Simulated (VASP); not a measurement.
Input of a VASP 6.6.1 run:

POSCAR

```
O
1.0
    9.0000000000      0.0000000000      0.0000000000
    0.0000000000      9.5000000000      0.0000000000
    0.0000000000      0.0000000000     10.0000000000
O
2
Direct
    0.5000000000      0.5000000000      0.4397319436
    0.5000000000      0.5000000000      0.5602680564
```

File INCAR.step1:

```
SYSTEM = O
  PREC = Accurate
  ENCUT = 580
  ISMEAR = 0
  SIGMA = 0.02
  LREAL = .False.
  LASPH = .True.
  NELM = 200
  ISPIN = 2
  MAGMOM = 1 1
  NBANDS = 17
  GGA = PE
  ALGO = Normal
  EDIFF = 1E-5
  LWAVE = .True.
  LCHARG = .False.
  GGA_COMPAT = .False.
  NELMDL = -8
```

INCAR.step2

```
SYSTEM = O
  PREC = Accurate
  ENCUT = 580
  EDIFF = 1E-6
  ISMEAR = 0
  SIGMA = 0.02
  LREAL = .False.
  LASPH = .True.
  NELM = 200
  ALGO = Normal
  ISIF = 2
  LWAVE = .False.
  LCHARG = .False.
  ISPIN = 2
  MAGMOM = 1 1
  LORBIT = 11
  METAGGA = R2SCAN
  LMIXTAU = .True.
  NBANDS = 17
  ISTART = 1
  GGA_COMPAT = .False.
```

File KPOINTS:

```
regular mesh
0
Gamma
  1 1 1
  0 0 0
```

Potentials or basis: VASP PAW PBE potentials, release 64 (O).

Command:

```sh
$ cat potpaw_PBE.64/O/POTCAR > POTCAR
$ cp INCAR.step1 INCAR
$ mpirun -np 1 vasp_gam > vasp.out
$ cp INCAR.step2 INCAR
$ mpirun -np 1 vasp_gam > vasp.out
```

(1) What does it give for the largest force?

(2) Estimate the site moments.

(3) Predict the net moment.

Answers

(1) 1.418 eV/Å.

(2) O +0.83 μB.

(3) 2.00 μB per cell.

Caveat: the standard files for N, O and F lose accuracy on very short bonds; the PAW data sets were made with another functional, which shifts forces and pressure a little.

Time and hardware: the r2SCAN single point behind this (2 atoms in its input) took 5.9 min (wall time) on one MPI rank of Intel Xeon 8481C. The host was shared with other jobs.
